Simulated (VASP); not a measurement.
# LuC in VASP: settings compared, part 2 of 3

VASP 6.6.1. The steps go on from the part before.

## 4. Single point, r2SCAN

File POSCAR:

```
LuC
1.0
    3.4726611932      0.0000000000      0.0000000000
   -1.7363305966      3.0074128120      0.0000000000
    0.0000000000      0.0000000000      2.9499970834
Lu C
1 1
Direct
    0.0000000000      0.0000000000      0.0000000000
    0.6666666667      0.3333333333      0.5000000000
```

File INCAR.step1:

```
SYSTEM = LuC
PREC = Accurate ; ENCUT = 520
ISMEAR = 0 ; SIGMA = 0.05
LREAL = .False. ; LASPH = .True.
NELM = 80 ; NBANDS = 22
GGA = PE ; ALGO = Normal
EDIFF = 1E-4 ; LWAVE = .True.
LCHARG = .False.
```

File INCAR.step2:

```
SYSTEM = LuC
PREC = Accurate ; ENCUT = 520
EDIFF = 1E-6 ; ISMEAR = 0
SIGMA = 0.05 ; LREAL = .False.
LASPH = .True. ; NELM = 80
ALGO = Normal ; ISIF = 2
LWAVE = .False. ; LCHARG = .False.
METAGGA = R2SCAN ; LMIXTAU = .True.
NBANDS = 22 ; ISTART = 1
```

File KPOINTS:

```
regular mesh
0
Gamma
  12 12 10
  0 0 0
```

Potentials or basis: VASP PAW PBE potentials, release 64 (Lu, C).

The run is started by

```bash
cat potpaw_PBE.64/Lu/POTCAR potpaw_PBE.64/C/POTCAR > POTCAR
cp INCAR.step1 INCAR
mpirun -np 1 vasp_std > vasp.out
cp INCAR.step2 INCAR
mpirun -np 1 vasp_std > vasp.out
```

OUTCAR:

```text
SYSTEM = LuC
   PREC = Accurate
   ENCUT = 520
   EDIFF = 1E-6
   ISMEAR = 0
   LREAL = .False.
   LASPH = .True.
   NELM = 80
   ISIF = 2
   METAGGA = R2SCAN
   ISTART = 1

 ion  position               nearest neighbor table
   1  0.000  0.000  0.000-   2 2.49   2 2.49   2 2.49   2 2.49   2 2.49   2 2.49
   2  0.667  0.333  0.500-   1 2.49   1 2.49   1 2.49   1 2.49   1 2.49   1 2.49

  LATTYP: Found a hexagonal cell.
 ALAT       =     3.4726611932
 C/A-ratio  =     0.8494917642

  Lattice vectors:

 A1 = (   3.4726611932,   0.0000000000,   0.0000000000)
 A2 = (  -1.7363305966,   3.0074128120,   0.0000000000)
 A3 = (   0.0000000000,   0.0000000000,   2.9499970834)

Analysis of symmetry for initial positions (statically):
=====================================================================
 Subroutine PRICEL returns:
 Original cell was already a primitive cell.

 Routine SETGRP: Setting up the symmetry group for a
 hexagonal supercell.

 Subroutine GETGRP returns: Found 12 space group operations
 (whereof 12 operations were pure point group operations)
 out of a pool of 24 trial point group operations.

The static configuration has the point symmetry D_3h.

Analysis of symmetry for dynamics (positions and initial velocities):
=====================================================================
 Subroutine PRICEL returns:
 Original cell was already a primitive cell.

 Routine SETGRP: Setting up the symmetry group for a
 hexagonal supercell.

 Subroutine GETGRP returns: Found 12 space group operations
 (whereof 12 operations were pure point group operations)
 out of a pool of 24 trial point group operations.

The dynamic configuration has the point symmetry D_3h.

 Subroutine INISYM returns: Found 12 space group operations
 (whereof 12 operations are pure point group operations),
 and found     1 'primitive' translations

----------------------------------------------------------------------------------------
[... 104 lines left out ...]
   NELECT =      29.0000    total number of electrons
   NUPDOWN=      -1.0000    fix difference up-down
   EMIN   =  10.00;   EMAX   =-10.00  energy-range for DOS
   EFERMI =   0.00;   METHOD = LEGACY
   ISMEAR =     0;   SIGMA  =   0.05  broadening in eV -4-tet -1-fermi 0-gaus
   EFERMI_NEDOS =   21; number of points for ismear=-14 and -15
   IALGO  =     38    algorithm
   IMIX   =      4    mixing-type and parameters
     AMIX     =   0.40;   BMIX     =  1.00
     AMIX_MAG =   1.60;   BMIX_MAG =  1.00
  volume/ion in A,a.u.               =      15.40       103.95
  Fermi-wavevector in a.u.,A,eV,Ry     =   1.604409  3.031894 35.023150  2.574129
  Thomas-Fermi vector in A             =   2.700918
   LORBIT       =      0    0 simple, 1 ext, 2 COOP (PROOUT), +10 PAW based schemes
   METAGGA = R2SCAN    functional components
   LHFCALC =     F    Hartree Fock is set to
   AEXX    =    0.0000 exact exchange contribution
   IVDW    =     0    specifies the selected vdW correction
   LEPSILON=     F    determine dielectric tensor
   LRPA    =     F    only Hartree local field effects (RPA)
 non-spin polarized calculation
 Gauss-broadening in eV      SIGMA  =   0.05
  energy-cutoff  :      520.00
  volume of cell :       30.81
 maximum number of plane-waves:       851
 NGX is ok and might be reduce to    28
   NGX = 13   NGY = 13   NGZ = 11

 number of electron      28.9999989 magnetization

 Free energy of the ion-electron system (eV)
  ---------------------------------------------------
  ext. energy  EPLUGINS =         0.00000000
  ---------------------------------------------------
  free energy    TOTEN  =       -47.53896149 eV

  energy without entropy =      -47.53485560  energy(sigma->0) =      -47.53690854

 E-fermi :   2.6350     XC(G=0): -12.6292

 val. band max:        2.6260657402   @ k =   0.2500   0.2500   0.4000
 cond. band min:       2.6369964076   @ k =   0.2500   0.0833   0.0000
 fundamental gap:      0.0109306674
 Fermi energy:         2.6349659536

 k-point     1 :       0.0000    0.0000    0.0000
  band No.  band energies     occupation
      1     -53.8462      2.00000
      2     -23.7342      2.00000
      3     -23.7341      2.00000
      4     -23.4160      2.00000
      5      -8.5621      2.00000
      6      -1.1920      2.00000
[... 589 lines left out ...]
     21      12.7992      0.00000
     22      16.4985      0.00000

 [... further k-points ...]
[... 5 lines left out ...]
  --------------------------------------------------------------------------------------
  -------------------------------------------------------------------------------------
  Total       -0.0352771     -0.0352771     -0.3236699      0.0000000     -0.0000000      0.0000000
  in kB       -1.8345381     -1.8345381    -16.8320060      0.0000000     -0.0000000      0.0000000
  external PRESSURE =      -6.8336941 kB  Pullay stress =       0.0000000 kB

 VOLUME and BASIS-vectors are now :
 -----------------------------------------------------------------------------
  energy-cutoff  :      520.00
  volume of cell :       30.81
      direct lattice vectors                 reciprocal lattice vectors
     3.472661193  0.000000000  0.000000000     0.287963595  0.166255859  0.000000000
    -1.736330597  3.007412812  0.000000000     0.000000000  0.332511718  0.000000000
     0.000000000  0.000000000  2.949997083     0.000000000  0.000000000  0.338983386

 POSITION                                       TOTAL-FORCE (eV/Angst)
 -----------------------------------------------------------------------------------
      0.00000      0.00000      0.00000         0.000000      0.000000      0.000000
      1.73633      1.00247      1.47500        -0.000000      0.000000      0.000000
 -----------------------------------------------------------------------------------
    total drift:                               -0.000000      0.000000      0.000000

  FREE ENERGIE OF THE ION-ELECTRON SYSTEM (eV)
  ---------------------------------------------------
  free  energy   TOTEN  =       -47.5389614915 eV

  energy  without entropy=      -47.5348555982  energy(sigma->0) =      -47.53690854
```

OUTCAR.step1:

```text
SYSTEM = LuC
   PREC = Accurate
   ENCUT = 520
   ISMEAR = 0
   LREAL = .False.
   LASPH = .True.
[... 823 lines left out ...]
      0.00000      0.00000      0.00000         0.000000     -0.000000      0.000000
      1.73633      1.00247      1.47500         0.000000      0.000000      0.000000
 -----------------------------------------------------------------------------------
    total drift:                               -0.000000      0.000000      0.000000

  FREE ENERGIE OF THE ION-ELECTRON SYSTEM (eV)
  ---------------------------------------------------
  free  energy   TOTEN  =       -12.9997584971 eV

  energy  without entropy=      -12.9957159098  energy(sigma->0) =      -12.99773720
```

Run time: 2.5 min. Hardware: 1 thread of Intel Xeon 6975P-C (Granite Rapids), shared host; peak memory 0.22 GiB.

Results:

- Free energy: -47.5390 eV
- Pressure: -0.7 GPa

Stress tensor (GPa, compression positive):
```
-0.18  0.00  0.00
 0.00 -0.18  0.00
 0.00  0.00 -1.68
```

Caveat: the PAW data sets were made with another functional, which shifts forces and pressure a little; spin-orbit coupling is left out, which moves the levels of the heavy elements.

## 5. Single point, PBE

File INCAR:

```
PREC     = Accurate       # precision mode
ENCUT    = 520            # plane-wave cutoff, eV
EDIFF    = 1E-6           # SCF threshold, eV
ISMEAR   = 0              # smearing method
SIGMA    = 0.05           # smearing width, eV
LREAL    = False          # projectors in reciprocal space
LASPH    = True           # aspherical terms in the spheres
NELM     = 60             # most SCF steps
ALGO     = Normal         # electronic algorithm
ISIF     = 2              # what is computed and relaxed
LWAVE    = False          # write WAVECAR
LCHARG   = True           # write CHGCAR
GGA      = PE             # functional
LELF     = True           # ELF
LVHAR    = True         
NBANDS   = 22             # bands
```

File KPOINTS:

```
regular mesh
0
Gamma
  15 15 12
```

POSCAR is that of step 4.

The run is started by

```bash
cat potpaw_PBE.64/Lu/POTCAR potpaw_PBE.64/C/POTCAR > POTCAR
mpirun -np 1 vasp_std > vasp.out
```

It took 63 s on 1 thread of Intel Xeon 6975P-C (Granite Rapids), shared host; peak memory 0.26 GiB.

The run converged. Its results:

| Quantity | Value |
| --- | --- |
| Free energy | -12.9917 eV |
| Pressure | 0.6 GPa |

Stress tensor (GPa, compression positive):
```
0.52 0.00 0.00
0.00 0.52 0.00
0.00 0.00 0.79
```

Levels at points of the mesh, in eV from the Fermi level:
```csv
k point,band 13,band 14,band 15,band 16,band 17,band 18
"(0.00, 0.00, 0.00)",-0.69,-0.69,0.74,2.30,4.43,7.46
"(0.00, 0.00, 0.50)",-3.57,0.28,0.28,3.98,3.98,5.80
```

Caveat: spin-orbit coupling is left out, which moves the levels of the heavy elements.

[end of part 2 of 3]
